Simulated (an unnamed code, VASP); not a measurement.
## CO2: VASP beside the unnamed code

INCAR

```
SYSTEM = CO2
PREC = Accurate ; ENCUT = 520
EDIFF = 1E-6 ; ISMEAR = 0
SIGMA = 0.02 ; LREAL = .False.
LASPH = .True. ; NELM = 80
ALGO = Normal ; ISIF = 2
LWAVE = .False. ; LCHARG = .False.
GGA = PE ; NBANDS = 25
```

The input KPOINTS:

```
Automatic mesh
0
Gamma
  6 6 4
  0 0 0
```

The input POSCAR:

```
CO2
1.0
    2.5439706463     -2.3729583562      0.0000000000
    2.5439706463      2.3729583562      0.0000000000
    0.0000000000      0.0000000000      6.5627364911
C O
2 4
Direct
    0.0000000000      0.0000000000      0.0000000000
    0.5000000000      0.5000000000      0.5000000000
    0.8037275107      0.1962724893      0.8808713160
    0.1962724893      0.8037275107      0.1191286840
    0.6962724893      0.3037275107      0.3808713160
    0.3037275107      0.6962724893      0.6191286840
```

Input for the unnamed code:

```yaml
crystal:
  lattice:
    - [2.5439706463, -2.3729583562, 0.0]
    - [2.5439706463, 2.3729583562, 0.0]
    - [0.0, 0.0, 6.5627364911]
  atoms:
    - { symbol: C, position: [0.0, 0.0, 0.0] }
    - { symbol: C, position: [0.5, 0.5, 0.5] }
    - { symbol: O, position: [0.8037275107, 0.1962724893, 0.880871316] }
    - { symbol: O, position: [0.1962724893, 0.8037275107, 0.119128684] }
    - { symbol: O, position: [0.6962724893, 0.3037275107, 0.380871316] }
    - { symbol: O, position: [0.3037275107, 0.6962724893, 0.619128684] }
basis:
  ecutwfc: 420
kpoints:
  mp_grid: { grid: [6, 6, 4] }
hamiltonian:
  xc: pbe
scf:
  occupations: { method: gaussian, width: 0.02 }
output:
  forces: true
  stress: true
  eigenvalues: true
```

Alike in both runs: task single point; functional PBE; k mesh 6 × 6 × 4; occupations gaussian, width 0.02 eV; no spin polarisation.

```csv
,VASP,unnamed code
version,VASP 6.6.1,unnamed code
potentials or method,"VASP PAW PBE potentials, release 64 (C, O)","scalar-relativistic, plane waves, PAW"
plane-wave cutoff (eV),520,420
valence electrons in the cell,32,32
```

|  | VASP | unnamed code | unnamed code less VASP |
| --- | --- | --- | --- |
| gap on the k mesh at the Fermi level (eV) | 6.10 | 6.13 | +0.032 |
| least direct gap on the mesh (eV) | 6.68 | 6.71 | +0.032 |
| pressure (GPa) | -9.3 | -10.5 | -1.22 |
| traceless stress, the component that is largest in VASP (GPa) | 12.59 | 14.05 | +1.464 |
| rms of the force components (eV/Å) | 1.806 | 2.021 | +0.2144 |

Atom by atom the forces differ by 0.214 eV/Å (rms over components). With one functional, cell and mesh, what is left measures potentials, basis and numerics.

Noted on VASP's run: the standard files for N, O and F lose accuracy on very short bonds.
